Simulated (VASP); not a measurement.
# TaN (P-62m) in VASP: single point with PBEsol

Aim: the single point of TaN with PBEsol.

Program: VASP 6.6.1. These are calculated values, not measurements. Logs are shortened: lines on timing, memory, paths and dates and some standing lists are left out, and cuts for length are marked.

**1. The cell of the first run**

It takes space group P-62m (No. 189, hexagonal). The conventional cell has a = 5.178 Å, b = 5.178 Å, c = 2.896 Å, α = 90.00°, β = 90.00°, γ = 120.00°. Ta (site symmetry -62m) has 3 N at 2.04 Å within 2.7 Å. Within 3.0 Å of Ta (site symmetry -6) lie 6 N at 2.15 Å and 5 Ta at 2.90 to 2.99 Å. N (site symmetry m2m) has 5 Ta at 2.04 to 2.15 Å and 6 N at 2.76 to 2.90 Å within 2.9 Å.

**2. Single point, PBEsol**

Input file INCAR:

```
PREC     = Accurate       # precision mode
ENCUT    = 600            # plane-wave cutoff, eV
EDIFF    = 1E-6           # SCF threshold, eV
ISMEAR   = 0              # smearing method
SIGMA    = 0.1            # smearing width, eV
LREAL    = False          # projectors in reciprocal space
LASPH    = True           # aspherical terms in the spheres
NELM     = 120            # most SCF steps
ALGO     = Normal         # electronic algorithm
ISIF     = 2              # what is computed and relaxed
LWAVE    = False          # write WAVECAR
LCHARG   = False          # write CHGCAR
GGA      = PS             # functional
NBANDS   = 33             # bands
GGA_COMPAT= False
```

Input file KPOINTS:

```
Automatic mesh
0
Gamma
  3 3 4
```

Input file POSCAR:

```
TaN
1.0
    5.1781636116      0.0000000000      0.0000000000
   -2.5890818058      4.4844212326      0.0000000000
    0.0000000000      0.0000000000      2.8955690773
Ta N
3 3
Direct
    0.0000000000      0.0000000000      0.0000000000
    0.3333333333      0.6666666667      0.5000000000
    0.6666666667      0.3333333333      0.5000000000
    0.3934289492      0.0000000000      0.0000000000
    0.6065710508      0.6065710508      0.0000000000
    0.0000000000      0.3934289492      0.0000000000
```

Potentials or basis: VASP PAW PBE potentials, release 64 (Ta_pv, N).

Started as:

```console
$ cat potpaw_PBE.64/Ta_pv/POTCAR potpaw_PBE.64/N/POTCAR > POTCAR
$ mpirun -np 1 vasp_std > vasp.out
```

OUTCAR:

```text
PREC = Accurate
   ENCUT = 600
   EDIFF = 1E-6
   ISMEAR = 0
   LREAL = False
   LASPH = True
   NELM = 120
   ISIF = 2
   GGA = PS

 ion  position               nearest neighbor table
   1  0.000  0.000  0.000-   4 2.04   5 2.04   6 2.04   3 3.32   2 3.32   2 3.32   3 3.32   3 3.32
                             3 3.32   2 3.32   2 3.32   3 3.32   3 3.32   2 3.32   2 3.32
   2  0.333  0.667  0.500-   4 2.15   4 2.15   6 2.15   6 2.15   5 2.15   5 2.15   3 2.99   3 2.99
                             3 2.99   1 3.32   1 3.32   1 3.32   1 3.32   1 3.32   1 3.32
   3  0.667  0.333  0.500-   6 2.15   6 2.15   4 2.15   4 2.15   5 2.15   5 2.15   2 2.99   2 2.99
                             2 2.99   1 3.32   1 3.32   1 3.32   1 3.32   1 3.32   1 3.32
   4  0.393  0.000  0.000-   1 2.04   2 2.15   2 2.15   3 2.15   3 2.15
   5  0.607  0.607  0.000-   1 2.04   2 2.15   2 2.15   3 2.15   3 2.15
   6  0.000  0.393  0.000-   1 2.04   3 2.15   3 2.15   2 2.15   2 2.15

  LATTYP: Found a hexagonal cell.
 ALAT       =     5.1781636116
 C/A-ratio  =     0.5591884101

  Lattice vectors:

 A1 = (   5.1781636116,   0.0000000000,   0.0000000000)
 A2 = (  -2.5890818058,   4.4844212326,   0.0000000000)
 A3 = (   0.0000000000,   0.0000000000,   2.8955690773)

Analysis of symmetry for initial positions (statically):
=====================================================================
 Subroutine PRICEL returns:
 Original cell was already a primitive cell.

 Routine SETGRP: Setting up the symmetry group for a
 hexagonal supercell.

 Subroutine GETGRP returns: Found 12 space group operations
 (whereof 12 operations were pure point group operations)
 out of a pool of 24 trial point group operations.

The static configuration has the point symmetry D_3h.

Analysis of symmetry for dynamics (positions and initial velocities):
=====================================================================
 Subroutine PRICEL returns:
 Original cell was already a primitive cell.

 Routine SETGRP: Setting up the symmetry group for a
 hexagonal supercell.

 Subroutine GETGRP returns: Found 12 space group operations
 (whereof 12 operations were pure point group operations)
 out of a pool of 24 trial point group operations.

The dynamic configuration has the point symmetry D_3h.

 Subroutine INISYM returns: Found 12 space group operations
 (whereof 12 operations are pure point group operations),
 and found     1 'primitive' translations

----------------------------------------------------------------------------------------

                                     Primitive cell

  volume of cell :      67.2382

  direct lattice vectors                    reciprocal lattice vectors
     5.178163612  0.000000000  0.000000000     0.193118657  0.111497108  0.000000000
    -2.589081806  4.484421233  0.000000000     0.000000000  0.222994217  0.000000000
     0.000000000  0.000000000  2.895569077     0.000000000  0.000000000  0.345355256

  length of vectors
     5.178163612  5.178163612  2.895569077     0.222994217  0.222994217  0.345355256

  position of ions in fractional coordinates (direct lattice)
     0.000000000  0.000000000  0.000000000
     0.333333333  0.666666667  0.500000000
     0.666666667  0.333333333  0.500000000
     0.393428949  0.000000000  0.000000000
     0.606571051  0.606571051  0.000000000
     0.000000000  0.393428949  0.000000000

  ion indices of the primitive-cell ions
   primitive index   ion index
                 1           1
                 2           2
                 3           3
                 4           4
                 5           5
                 6           6

----------------------------------------------------------------------------------------

 KPOINTS: Automatic mesh

Automatic generation of k-mesh.
 Grid dimensions read from file:
 generate k-points for:    3    3    4

 Generating k-lattice:

  Cartesian coordinates                     Fractional coordinates (reciprocal lattice)
     0.064372886  0.037165703  0.000000000     0.333333333  0.000000000  0.000000000
     0.000000000  0.074331406  0.000000000     0.000000000  0.333333333  0.000000000
     0.000000000  0.000000000  0.086338814     0.000000000  0.000000000  0.250000000

  Length of vectors
     0.074331406  0.074331406  0.086338814

  Shift w.r.t. Gamma in fractional coordinates (k-lattice)
     0.000000000  0.000000000  0.000000000

 Subroutine IBZKPT returns following result:
 ===========================================

 Found      9 irreducible k-points:

 Following reciprocal coordinates:
            Coordinates               Weight
  0.000000  0.000000  0.000000      1.000000
  0.333333  0.000000  0.000000      6.000000
  0.333333  0.333333  0.000000      2.000000
  0.000000  0.000000  0.250000      2.000000
  0.333333  0.000000  0.250000     12.000000
  0.333333  0.333333  0.250000      4.000000
  0.000000  0.000000  0.500000      1.000000
  0.333333  0.000000  0.500000      6.000000
  0.333333  0.333333  0.500000      2.000000
   k-points           NKPTS =      9   k-points in BZ     NKDIM =      9   number of bands    NBANDS=     33
   number of dos      NEDOS =    301   number of ions     NIONS =      6
   total plane-waves  NPLWV =  42336
   dimension x,y,z NGX =    42 NGY =   42 NGZ =   24
   dimension x,y,z NGXF=    84 NGYF=   84 NGZF=   48
   ions per type =               3   3
   NGX,Y,Z   is equivalent  to a cutoff of  13.48, 13.48, 13.78 a.u.
   NGXF,Y,Z  is equivalent  to a cutoff of  26.97, 26.97, 27.56 a.u.
 SYSTEM =  unknown system
   PREC   = accura    normal or accurate (medium, high low for compatibility)
   ISTART =      0    job   : 0-new  1-cont  2-samecut
   ICHARG =      2    charge: 1-file 2-atom 10-const
   ISPIN  =      1    spin polarized calculation?
   LNONCOLLINEAR =      F non collinear calculations
   LSORBIT =      F    spin-orbit coupling
   LASPH  =      T    aspherical Exc in radial PAW
   ENCUT  =  600.0 eV  44.10 Ry    6.64 a.u.  10.34 10.34  5.78*2*pi/ulx,y,z
   NELM   =    120;   NELMIN=  2; NELMDL= -5     # of ELM steps
   EDIFF  = 0.1E-05   stopping-criterion for ELM
   LREAL  =      F    real-space projection
   EDIFFG = 0.1E-04   stopping-criterion for IOM
   NSW    =      0    number of steps for IOM
   IBRION =     -1    ionic relax: 0-MD 1-quasi-New 2-CG
   NFREE  =      0    steps in history (QN), initial steepest desc. (CG)
   ISIF   =      2    stress and relaxation
   ISYM   =      2    0-nonsym 1-usesym 2-fastsym
   POTIM  = 0.5000    time-step for ionic-motion
   TEBEG  =    0.0;   TEEND  =   0.0 temperature during run
   PSTRESS=    0.0 pullay stress
   NELECT =      48.0000    total number of electrons
   NUPDOWN=      -1.0000    fix difference up-down
   EMIN   =  10.00;   EMAX   =-10.00  energy-range for DOS
   EFERMI =   0.00;   METHOD = LEGACY
   ISMEAR =     0;   SIGMA  =   0.10  broadening in eV -4-tet -1-fermi 0-gaus
   EFERMI_NEDOS =   21; number of points for ismear=-14 and -15
   IALGO  =     38    algorithm
   IMIX   =      4    mixing-type and parameters
     AMIX     =   0.40;   BMIX     =  1.00
     AMIX_MAG =   1.60;   BMIX_MAG =  1.00
  volume/ion in A,a.u.               =      11.21        75.62
  Fermi-wavevector in a.u.,A,eV,Ry     =   1.463131  2.764917 29.126703  2.140752
  Thomas-Fermi vector in A             =   2.579262
   LORBIT       =      0    0 simple, 1 ext, 2 COOP (PROOUT), +10 PAW based schemes
   GGA     = PS    functional components
   LHFCALC =     F    Hartree Fock is set to
   AEXX    =    0.0000 exact exchange contribution
   IVDW    =     0    specifies the selected vdW correction
   LEPSILON=     F    determine dielectric tensor
   LRPA    =     F    only Hartree local field effects (RPA)
 non-spin polarized calculation
 Gauss-broadening in eV      SIGMA  =   0.10
  energy-cutoff  :      600.00
  volume of cell :       67.24
 maximum number of plane-waves:      2280
 NGX is ok and might be reduce to    42

 number of electron      48.0000002 magnetization

 Free energy of the ion-electron system (eV)
  ---------------------------------------------------
  ext. energy  EPLUGINS =         0.00000000
  ---------------------------------------------------
  free energy    TOTEN  =       -71.34802548 eV

  energy without entropy =      -71.34802503  energy(sigma->0) =      -71.34802525

 E-fermi :   8.2401     XC(G=0): -13.2270

 val. band max:        7.9136842412   @ k =   0.3333   0.0000   0.5000
 cond. band min:       8.5766384484   @ k =   0.3333   0.0000   0.2500
 fundamental gap:      0.6629542072
 Fermi energy:         8.2401443513

 k-point     1 :       0.0000    0.0000    0.0000
  band No.  band energies     occupation
      1     -27.8841      2.00000
      2     -27.8841      2.00000
      3     -27.5186      2.00000
      4     -27.5186      2.00000
      5     -27.3326      2.00000
      6     -27.2195      2.00000
[... 25 lines left out ...]
     32      11.5302      0.00000
     33      11.5302      0.00000

 k-point     2 :       0.3333    0.0000    0.0000
  band No.  band energies     occupation
      1     -27.9490      2.00000
      2     -27.8295      2.00000
      3     -27.5168      2.00000
      4     -27.4289      2.00000
      5     -27.3074      2.00000
      6     -27.2429      2.00000
[... 25 lines left out ...]
     32      12.2110      0.00000
     33      12.2795      0.00000
[... 214 lines left out ...]
     32      13.2685      0.00000
     33      13.5597      0.00000

 k-point     9 :       0.3333    0.3333    0.5000
  band No.  band energies     occupation
      1     -28.1488      2.00000
      2     -28.1488      2.00000
      3     -27.7938      2.00000
      4     -27.5302      2.00000
      5     -27.5302      2.00000
      6     -27.2817      2.00000
[... 25 lines left out ...]
     32      12.4112      0.00000
     33      14.6576      0.00000

------------------------ aborting loop because EDIFF is reached ----------------------------------------

  FORCE on cell =-STRESS in cart. coord.  units (eV):
  Direction    XX          YY          ZZ          XY          YZ          ZX
  --------------------------------------------------------------------------------------
  -------------------------------------------------------------------------------------
  Total        0.0768370      0.0768370      1.5106634      0.0000000      0.0000000      0.0000000
  in kB        1.8309019      1.8309019     35.9966598      0.0000000      0.0000000      0.0000000
  external PRESSURE =      13.2194879 kB  Pullay stress =       0.0000000 kB

 VOLUME and BASIS-vectors are now :
 -----------------------------------------------------------------------------
  energy-cutoff  :      600.00
  volume of cell :       67.24
      direct lattice vectors                 reciprocal lattice vectors
     5.178163612  0.000000000  0.000000000     0.193118657  0.111497108  0.000000000
    -2.589081806  4.484421233  0.000000000     0.000000000  0.222994217  0.000000000
     0.000000000  0.000000000  2.895569077     0.000000000  0.000000000  0.345355256

 POSITION                                       TOTAL-FORCE (eV/Angst)
 -----------------------------------------------------------------------------------
      0.00000      0.00000      0.00000         0.000000     -0.000000      0.000000
     -0.00000      2.98961      1.44778         0.000000     -0.000000      0.000000
      2.58908      1.49481      1.44778         0.000000     -0.000000      0.000000
      2.03724      0.00000      0.00000         0.059293     -0.000000      0.000000
      1.57046      2.72012      0.00000        -0.029647     -0.051350      0.000000
     -1.01862      1.76430      0.00000        -0.029647      0.051350      0.000000
 -----------------------------------------------------------------------------------
    total drift:                               -0.000000     -0.000001     -0.000000

  FREE ENERGIE OF THE ION-ELECTRON SYSTEM (eV)
  ---------------------------------------------------
  free  energy   TOTEN  =       -71.3480254762 eV

  energy  without entropy=      -71.3480250276  energy(sigma->0) =      -71.34802525
```

Run time: 41 s. Hardware: 1 thread of Intel Xeon 8481C, shared host; peak memory 0.19 GiB.

What came out:

```yaml
Free_energy: -71.3480 eV
Pressure: 1.3 GPa
Largest_force: 0.059 eV/Å
Band_gap_on_the_k_mesh: zero (bands 24 and 25 overlap by 2.87 eV)
```

Forces on the atoms (eV/Å):
```
Ta   0.000  0.000  0.000
Ta   0.000  0.000  0.000
Ta   0.000  0.000  0.000
N    0.059  0.000  0.000
N   -0.030 -0.051  0.000
N   -0.030  0.051  0.000
```

Stress tensor (GPa, compression positive):
```
0.18 0.00 0.00
0.00 0.18 0.00
0.00 0.00 3.60
```

Caveat: the k points lie up to 0.54 Å⁻¹ apart, too coarse for converged energies and pressures of a metal; the PAW data sets were made with another functional, which shifts forces and pressure a little; spin-orbit coupling is left out, which moves the levels of the heavy elements.

The gap in the log of VASP goes by the Fermi energy; the results here count the filled bands.